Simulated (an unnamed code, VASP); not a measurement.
Two plane-wave programs on Na2IF

The input POSCAR:

```
Na2IF
1.0
    1.9783114971      1.1421786754      6.3480092260
   -1.9783114971      1.1421786754      6.3480092260
    0.0000000000     -2.2843573508      6.3480092260
F I Na
1 1 2
Direct
    1.0000000000      0.0000000000      0.0000000000
    0.5000000000      0.5000000000      0.5000000000
    0.2727987692      0.2727987692      0.2727987692
    0.7272012308      0.7272012308      0.7272012308
```

The input INCAR.step1:

```
PREC = Accurate
ENCUT = 520
ISMEAR = 0
SIGMA = 0.01
LREAL = F
LASPH = T
NELM = 100
NBANDS = 22
GGA = PE
ALGO = Normal
EDIFF = 1E-4
LWAVE = T
LCHARG = F
```

INCAR.step2

```
PREC = Accurate
ENCUT = 520
EDIFF = 1E-6
ISMEAR = 0
SIGMA = 0.01
LREAL = F
LASPH = T
NELM = 100
ALGO = Normal
ISIF = 2
LWAVE = F
LCHARG = F
METAGGA = R2SCAN
LMIXTAU = T
NBANDS = 22
ISTART = 1
```

The input KPOINTS:

```
Automatic mesh
0
Gamma
  6 6 6
```

Input for the unnamed code:

```yaml
crystal:
  lattice:
    - [1.9783114971, 1.1421786754, 6.348009226]
    - [-1.9783114971, 1.1421786754, 6.348009226]
    - [0.0, -2.2843573508, 6.348009226]
  atoms:
    - { symbol: F, position: [1.0, 0.0, 0.0] }
    - { symbol: I, position: [0.5, 0.5, 0.5] }
    - { symbol: Na, position: [0.2727987692, 0.2727987692, 0.2727987692] }
    - { symbol: Na, position: [0.7272012308, 0.7272012308, 0.7272012308] }
kpoints:
  mp_grid: { grid: [6, 6, 6] }
hamiltonian:
  xc: r2scan
scf:
  occupations: { method: fixed }
  n_extra_bands: 5
output:
  forces: true
  stress: true
  eigenvalues: true
```

Alike in both runs: task single point; functional r2SCAN; k mesh 6 × 6 × 6; no spin polarisation.

|  | VASP | unnamed code |
| --- | --- | --- |
| version | VASP 6.6.1 | unnamed code |
| potentials or method | VASP PAW PBE potentials, release 64 (F, I, Na_pv) | plane waves, PAW |
| plane-wave cutoff (eV) | 520 | 500 |
| occupations | gaussian, width 0.01 eV | fixed |
| valence electrons in the cell | 28 | 42 |

VASP gave:

| Property | Result |
| --- | --- |
| gap on the k mesh at the Fermi level (eV) | 2.52 |
| pressure (GPa) | 0.7 |
| traceless stress, the component that is largest in VASP (GPa) | -0.07 |
| rms of the force components (eV/Å) | 0.012 |

**Question.** Which values does the unnamed code return?

**Answer.** gap on the k mesh at the Fermi level (eV): 2.51; pressure (GPa): 0.9; traceless stress, the component that is largest in VASP (GPa): -0.07; rms of the force components (eV/Å): 0.019.

VASP's potentials were made for PBE, not for r2SCAN. Atom by atom the forces differ by 0.007 eV/Å (rms over components). VASP's potentials hold 28 valence electrons a cell and the unnamed code's 42, so a difference there can come from the potentials and not from the codes.

Neither program's run includes spin-orbit coupling.

Cost of the runs:

- unnamed code: 5.2 s of wall time on 2 threads of an Arm Neoverse V2, started by `dft run input.yaml --threads 2 --pin off --max-ram 2764MiB --backend cpu --events-out ev --progress --plain --runs-dir out`.

Each time is that of a single run on a host shared with other jobs, which can slow it. A time includes anything else that the run computed. The unnamed code was a development build. These times show the scale of the cost.
